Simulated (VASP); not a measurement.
# Cr (Im-3m) in VASP: notebook, part 3 of 3

VASP 6.6.1.

**5. Single point, PBE (12.94 Å³/atom)**

This run uses another cell than the first one, of 12.94 Å³/atom.

The input, INCAR:

```
PREC = Accurate
ENCUT = 500
EDIFF = 1E-6
ISMEAR = -1
SIGMA = 0.1
LREAL = False
LASPH = True
NELM = 120
ALGO = Normal
ISIF = 2
LWAVE = False
LCHARG = False
GGA = PE
NBANDS = 12
GGA_COMPAT = False
```

The input, KPOINTS:

```
Automatic mesh
0
Gamma
  25 25 25
```

The input, POSCAR:

```
Cr
1.0
   -1.4791522803      1.4791522803      1.4791522803
    1.4791522803     -1.4791522803      1.4791522803
    1.4791522803      1.4791522803     -1.4791522803
Cr
1
Direct
    0.0000000000      0.0000000000      0.0000000000
```

Potentials or basis: VASP PAW PBE potentials, release 64 (Cr_pv).

On the command line:

```sh
cat potpaw_PBE.64/Cr_pv/POTCAR > POTCAR
mpirun -np 1 vasp_std > vasp.out
```

OUTCAR:

```text
PREC = Accurate
   ENCUT = 500
   EDIFF = 1E-6
   ISMEAR = -1
   LREAL = False
   LASPH = True
   NELM = 120
   ISIF = 2
   GGA = PE

 ion  position               nearest neighbor table
   1  0.000  0.000  0.000-

  LATTYP: Found a body centered cubic cell.
 ALAT       =     2.9583045606

  Lattice vectors:

 A1 = (  -1.4791522803,   1.4791522803,   1.4791522803)
 A2 = (   1.4791522803,  -1.4791522803,   1.4791522803)
 A3 = (   1.4791522803,   1.4791522803,  -1.4791522803)

Analysis of symmetry for initial positions (statically):
=====================================================================
 Subroutine PRICEL returns:
 Original cell was already a primitive cell.

 Routine SETGRP: Setting up the symmetry group for a
 body centered cubic supercell.

 Subroutine GETGRP returns: Found 48 space group operations
 (whereof 48 operations were pure point group operations)
 out of a pool of 48 trial point group operations.

The static configuration has the point symmetry O_h .

Analysis of symmetry for dynamics (positions and initial velocities):
=====================================================================
 Subroutine PRICEL returns:
 Original cell was already a primitive cell.

 Routine SETGRP: Setting up the symmetry group for a
 body centered cubic supercell.

 Subroutine GETGRP returns: Found 48 space group operations
 (whereof 48 operations were pure point group operations)
 out of a pool of 48 trial point group operations.

The dynamic configuration has the point symmetry O_h .

 Subroutine INISYM returns: Found 48 space group operations
 (whereof 48 operations are pure point group operations),
 and found     1 'primitive' translations

----------------------------------------------------------------------------------------

                                     Primitive cell

  volume of cell :      12.9449

  direct lattice vectors                    reciprocal lattice vectors
    -1.479152280  1.479152280  1.479152280     0.000000000  0.338031457  0.338031457
     1.479152280 -1.479152280  1.479152280     0.338031457  0.000000000  0.338031457
     1.479152280  1.479152280 -1.479152280     0.338031457  0.338031457  0.000000000

  length of vectors
     2.561966902  2.561966902  2.561966902     0.478048671  0.478048671  0.478048671

  position of ions in fractional coordinates (direct lattice)
     0.000000000  0.000000000  0.000000000

  ion indices of the primitive-cell ions
   primitive index   ion index
                 1           1

----------------------------------------------------------------------------------------

 KPOINTS: Automatic mesh

Automatic generation of k-mesh.
 Grid dimensions read from file:
 generate k-points for:   25   25   25

 Generating k-lattice:

  Cartesian coordinates                     Fractional coordinates (reciprocal lattice)
     0.000000000  0.013521258  0.013521258     0.040000000  0.000000000  0.000000000
     0.013521258  0.000000000  0.013521258     0.000000000  0.040000000  0.000000000
     0.013521258  0.013521258  0.000000000     0.000000000  0.000000000  0.040000000

  Length of vectors
     0.019121947  0.019121947  0.019121947

  Shift w.r.t. Gamma in fractional coordinates (k-lattice)
     0.000000000  0.000000000  0.000000000

 Subroutine IBZKPT returns following result:
 ===========================================

 Found    455 irreducible k-points:

 Following reciprocal coordinates:
            Coordinates               Weight
  0.000000  0.000000  0.000000      1.000000
  0.040000  0.000000  0.000000     12.000000
  0.080000  0.000000  0.000000     12.000000
  0.120000  0.000000  0.000000     12.000000
  0.160000  0.000000  0.000000     12.000000
  0.200000  0.000000  0.000000     12.000000
[... 16 lines left out ...]
  0.400000  0.040000  0.000000     48.000000
  0.440000  0.040000  0.000000     48.000000
 [... further k-points ...]
   k-points           NKPTS =    455   k-points in BZ     NKDIM =    455   number of bands    NBANDS=     12
   number of dos      NEDOS =    301   number of ions     NIONS =      1
   total plane-waves  NPLWV =   8000
   dimension x,y,z NGX =    20 NGY =   20 NGZ =   20
   dimension x,y,z NGXF=    40 NGYF=   40 NGZF=   40
   ions per type =               1
   NGX,Y,Z   is equivalent  to a cutoff of  12.98, 12.98, 12.98 a.u.
   NGXF,Y,Z  is equivalent  to a cutoff of  25.96, 25.96, 25.96 a.u.
 SYSTEM =  unknown system
   PREC   = accura    normal or accurate (medium, high low for compatibility)
   ISTART =      0    job   : 0-new  1-cont  2-samecut
   ICHARG =      2    charge: 1-file 2-atom 10-const
   ISPIN  =      1    spin polarized calculation?
   LNONCOLLINEAR =      F non collinear calculations
   LSORBIT =      F    spin-orbit coupling
   LASPH  =      T    aspherical Exc in radial PAW
   ENCUT  =  500.0 eV  36.75 Ry    6.06 a.u.   4.67  4.67  4.67*2*pi/ulx,y,z
   NELM   =    120;   NELMIN=  2; NELMDL= -5     # of ELM steps
   EDIFF  = 0.1E-05   stopping-criterion for ELM
   LREAL  =      F    real-space projection
[... 7 lines left out ...]
   TEBEG  =    0.0;   TEEND  =   0.0 temperature during run
   PSTRESS=    0.0 pullay stress
   NELECT =      12.0000    total number of electrons
   NUPDOWN=      -1.0000    fix difference up-down
   EMIN   =  10.00;   EMAX   =-10.00  energy-range for DOS
   EFERMI =   0.00;   METHOD = LEGACY
   ISMEAR =    -1;   SIGMA  =   0.10  broadening in eV -4-tet -1-fermi 0-gaus
   EFERMI_NEDOS =   21; number of points for ismear=-14 and -15
   IALGO  =     38    algorithm
   IMIX   =      4    mixing-type and parameters
     AMIX     =   0.40;   BMIX     =  1.00
     AMIX_MAG =   1.60;   BMIX_MAG =  1.00
  volume/ion in A,a.u.               =      12.94        87.36
  Fermi-wavevector in a.u.,A,eV,Ry     =   1.596255  3.016485 34.668068  2.548031
  Thomas-Fermi vector in A             =   2.694046
   LORBIT       =      0    0 simple, 1 ext, 2 COOP (PROOUT), +10 PAW based schemes
   GGA     = PE    functional components
   LHFCALC =     F    Hartree Fock is set to
   AEXX    =    0.0000 exact exchange contribution
   IVDW    =     0    specifies the selected vdW correction
   LEPSILON=     F    determine dielectric tensor
   LRPA    =     F    only Hartree local field effects (RPA)
 non-spin polarized calculation
  energy-cutoff  :      500.00
  volume of cell :       12.94
 maximum number of plane-waves:       342
   NGX =  9   NGY =  9   NGZ =  9

 number of electron      12.0000012 magnetization

 Free energy of the ion-electron system (eV)
  ---------------------------------------------------
  ext. energy  EPLUGINS =         0.00000000
  ---------------------------------------------------
  free energy    TOTEN  =        -9.41481619 eV

  energy without entropy =       -9.38655642  energy(sigma->0) =       -9.40068631

 E-fermi :   9.4148     XC(G=0): -13.0250

 val. band max:        9.4116800000   @ k =  -0.1200   0.2000   0.0400
 cond. band min:       9.4152024515   @ k =  -0.3200   0.3200   0.2000
 fundamental gap:      0.0035224515
 Fermi energy:         9.4147912324

 k-point     1 :       0.0000    0.0000    0.0000
  band No.  band energies     occupation
      1     -33.4358      2.00000
      2     -33.4358      2.00000
      3     -33.4358      2.00000
      4       1.9997      2.00000
      5       8.6487      1.99906
      6       8.6487      1.99906
      7       8.6487      1.99906
      8      10.4199      0.00009
      9      10.4199      0.00009
     10      16.4837      0.00000
     11      30.8329      0.00000
     12      30.8329      0.00000

 k-point     2 :       0.0400    0.0000    0.0000
  band No.  band energies     occupation
      1     -33.4462      2.00000
      2     -33.4391      2.00000
      3     -33.4359      2.00000
      4       2.0636      2.00000
      5       8.6256      1.99925
      6       8.6454      1.99909
      7       8.6894      1.99859
      8      10.3939      0.00011
      9      10.4215      0.00008
     10      16.4837      0.00000
     11      30.6297      0.00000
     12      30.8058      0.00000
[... 316 lines left out ...]
 k-point    24 :       0.4400    0.0400    0.0000
  band No.  band energies     occupation
      1     -34.0570      2.00000
      2     -33.6399      2.00000
      3     -33.4425      2.00000
      4       5.5660      2.00000
      5       7.3598      2.00000
      6       9.8683      0.02123
      7      10.3987      0.00011
      8      10.8109      0.00000
      9      11.9106      0.00000
     10      16.4741      0.00000
     11      18.3592      0.00000
     12      25.6670      0.00000

 [... further k-points ...]

------------------------ aborting loop because EDIFF is reached ----------------------------------------

  FORCE on cell =-STRESS in cart. coord.  units (eV):
  Direction    XX          YY          ZZ          XY          YZ          ZX
  --------------------------------------------------------------------------------------
  -------------------------------------------------------------------------------------
  Total       -1.8835706     -1.8835706     -1.8835706      0.0000000      0.0000000     -0.0000000
  in kB     -233.1276694   -233.1276694   -233.1276694      0.0000000      0.0000000     -0.0000000
  external PRESSURE =    -233.1276694 kB  Pullay stress =       0.0000000 kB

 VOLUME and BASIS-vectors are now :
 -----------------------------------------------------------------------------
  energy-cutoff  :      500.00
  volume of cell :       12.94
      direct lattice vectors                 reciprocal lattice vectors
    -1.479152280  1.479152280  1.479152280     0.000000000  0.338031457  0.338031457
     1.479152280 -1.479152280  1.479152280     0.338031457  0.000000000  0.338031457
     1.479152280  1.479152280 -1.479152280     0.338031457  0.338031457  0.000000000

 POSITION                                       TOTAL-FORCE (eV/Angst)
 -----------------------------------------------------------------------------------
      0.00000      0.00000      0.00000         0.000000     -0.000000     -0.000000
 -----------------------------------------------------------------------------------
    total drift:                               -0.000000     -0.000000      0.000000

  FREE ENERGIE OF THE ION-ELECTRON SYSTEM (eV)
  ---------------------------------------------------
  free  energy   TOTEN  =        -9.4148161914 eV

  energy  without entropy=       -9.3865564245  energy(sigma->0) =       -9.40068631
```

stdout:

```text
POSCAR found type information on POSCAR Cr
 POSCAR found :  1 types and       1 ions
 scaLAPACK will be used
 LDA part: xc-table for (Slater+PW92), standard interpolation
 POSCAR, INCAR and KPOINTS ok, starting setup
 FFT: planning ... GRIDC
 FFT: planning ... GRID_SOFT
 FFT: planning ... GRID
 WAVECAR not read
 entering main loop
```

Wall time 58 s (1 thread of AMD EPYC (Zen 3), shared host); peak memory 0.15 GiB.

What came out:

* Free energy: -9.4148 eV
* Pressure: -23.3 GPa
* Band gap on the k mesh: zero (bands 6 and 7 overlap by 2.82 eV)

Caveat: the cell stands under tension; the run has no spin polarisation.

**6. The runs side by side**

```csv
task,cell,k mesh,smearing,gap on the mesh (eV),pressure (GPa)
single point,"a = 2.467 Å, angles 109.5°, 1 atom",15 × 15 × 15,gaussian 0.3 eV,none,-0.6
relaxation of cell and atoms,"relaxed from a = 2.498 Å, angles 109.5°, 1 atom",15 × 15 × 15,fermi-dirac 0.1 eV,none,0.0
single point,"a = 2.562 Å, angles 109.5°, 1 atom",25 × 25 × 25,fermi-dirac 0.1 eV,none,-23.3
```

Alike in all rows: level PBE; potentials or basis VASP PAW PBE potentials, release 64 (Cr_pv); no spin polarisation; cutoff (eV) 500.

Caveats: the run has no spin polarisation; so wide a smearing shifts energies and pressures (at least some runs); an empty level that is flat over the whole mesh can mark a ghost state of the potentials, or a narrow d or f band (at least some runs); the cell stands under tension (at least some runs).

Total energies depend on the potentials used, so only differences within one code and one set of settings carry meaning.

The gap in the log of VASP goes by the Fermi energy; the results here count the filled bands.